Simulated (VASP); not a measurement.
A run of VASP 6.6.1 is set up as follows.

The input INCAR:

```
SYSTEM = BP
PREC = Accurate
ENCUT = 500
EDIFF = 1E-6
ISMEAR = -1
SIGMA = 0.001
LREAL = .False.
LASPH = .True.
NELM = 120
ALGO = Normal
ISIF = 2
LWAVE = .False.
LCHARG = .False.
GGA = PE
NBANDS = 11
GGA_COMPAT = .False.
```

Contents of KPOINTS:

```
regular mesh
0
Gamma
  6 6 6
  0 0 0
```

The input POSCAR:

```
BP
1.0
    0.0000000000      2.2683155501      2.2683155501
    2.2683155501      0.0000000000      2.2683155501
    2.2683155501      2.2683155501      0.0000000000
B P
1 1
Direct
    0.0000000000      0.0000000000      0.0000000000
    0.2500000000      0.2500000000      0.2500000000
```

Potentials or basis: VASP PAW PBE potentials, release 64 (B, P).

The run is started by

```sh
$ cat potpaw_PBE.64/B/POTCAR potpaw_PBE.64/P/POTCAR > POTCAR
$ mpirun -np 1 vasp_std > vasp.out
```

(1) Predict the band gap on the k mesh.

(2) Estimate the pressure.

Results:

(1) 1.33 eV (least direct gap 3.40 eV).

(2) 1.2 GPa.

A run of the PBE single point behind this (2 atoms in its input) took 3 s (wall time) on one MPI rank of Intel Xeon 8481C. The host was shared, so the time is rough.
